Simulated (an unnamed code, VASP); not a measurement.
# One calculation of Ge, two programs

Contents of INCAR:

```
SYSTEM = Ge
PREC     = Accurate       ! precision mode
ENCUT    = 520            ! plane-wave cutoff, eV
EDIFF    = 1E-6           ! SCF threshold, eV
ISMEAR   = -1             ! smearing method
SIGMA    = 0.1            ! smearing width, eV
LREAL    = .FALSE.        ! projectors in reciprocal space
LASPH    = .TRUE.         ! aspherical terms in the spheres
NELM     = 60             ! most SCF steps
ALGO     = Normal         ! electronic algorithm
ISIF     = 2              ! what is computed and relaxed
LWAVE    = .FALSE.        ! write WAVECAR
LCHARG   = .TRUE.         ! write CHGCAR
LELF     = .TRUE.         ! ELF
LVHAR    = .TRUE.       
NBANDS   = 28             ! bands
```

File KPOINTS:

```
Automatic mesh
0
G
  9 9 13
  0 0 0
```

File POSCAR:

```
Ge
1.0
    4.9193598049      0.0000000000      0.0000000000
   -2.4596799024      4.2602905614      0.0000000000
    0.0000000000      0.0000000000      2.7795041388
Ge
3
Direct
    1.0000000000      0.0000000000      1.0000000000
    0.3333333333      0.6666666667      0.5000000000
    0.6666666667      0.3333333333      0.5000000000
```

Input for the unnamed code:

```yaml
crystal:
  lattice:
    - [4.9193598049, 0.0, 0.0]
    - [-2.4596799024, 4.2602905614, 0.0]
    - [0.0, 0.0, 2.7795041388]
  atoms:
    - { symbol: Ge, position: [1.0, 0.0, 1.0] }
    - { symbol: Ge, position: [0.3333333333, 0.6666666667, 0.5] }
    - { symbol: Ge, position: [0.6666666667, 0.3333333333, 0.5] }
hamiltonian:
  xc: lda
  pseudopotentials:
    kind: paw
    paw:
      Ge: "pseudopotentials/Ge.paw"
basis:
  ecutwfc: 420
  fft_grid_basis: typed
kpoints:
  mp_grid: { grid: [9, 9, 13], shift: [0, 0, 0] }
magnetization:
  spin_polarized: false
scf:
  occupations: { method: fermi_dirac, width: 0.1 }
  lower_state_search: "off"
output:
  stress: true
```

Alike in both runs: task single point; functional LDA; k mesh 9 × 9 × 13; occupations fermi-dirac, width 0.1 eV; no spin polarisation.

|  | VASP | unnamed code |
| --- | --- | --- |
| version | VASP 6.6.1 | unnamed code |
| potentials or method | VASP PAW LDA potentials, release 64 (Ge_d), cutoff 520 eV | plane waves (420 eV) with PAW, scalar-relativistic |
| valence electrons in the cell | 42 | 42 |

The unnamed code gave:

* pressure (GPa): -5.1
* traceless stress, the component that is largest in VASP (GPa): 2.90

Which values does VASP return?

Pressure (GPa): -5.2; traceless stress, the component that is largest in VASP (GPa): 2.90.

LDA's correlation is that of Perdew and Zunger in VASP and of Perdew and Wang (1992) in the unnamed code.

How long it took:

- unnamed code: 4.3 s of wall time on 2 threads of an Arm Neoverse V1.

Each time is that of a single run on a host shared with other jobs, which can slow it. A run may also have computed things that aren't shown. The unnamed code was a development build. These times show the scale of the cost.
